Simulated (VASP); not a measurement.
Lu, 1 atom in the cell. It takes space group Fm-3m (No. 225, cubic). Conventional cell: a = 4.875 Å, b = 4.875 Å, c = 4.875 Å, α = 90.00°, β = 90.00°, γ = 90.00°. Lu (site symmetry m-3m) has 12 Lu at 3.45 Å within 4.5 Å. This isn't the form of Lu at room conditions, which is hcp.

```yaml
Program: VASP 6.6.1
Task: vibrations by perturbation theory
Functional: PBE
Potentials_or_basis: VASP PAW PBE potentials, release 64 (Lu)
Cutoff: 600 eV
k_mesh: 4 × 4 × 4
Occupations: fermi-dirac, width 0.1 eV
Spin: no spin polarisation
Dipole_correction: no
Further_INCAR_settings: ALGO = Normal; EDIFF = 1e-08; IBRION = 8; NSW = 1
```

Potentials or basis: VASP PAW PBE potentials, release 64 (Lu).

Command:

```sh
$ cat potpaw_PBE.64/Lu/POTCAR > POTCAR
$ mpirun -np 1 vasp_std > vasp.out
```

Hardware: 1 thread of Intel Xeon 8481C, with other jobs on the host.

Question: How long does it take, and how much memory?

Answer: Wall time 54 s on 1 thread of Intel Xeon 8481C, on a shared host, peak memory 0.19 GiB. Counts: scf iterations 46, k points 8.
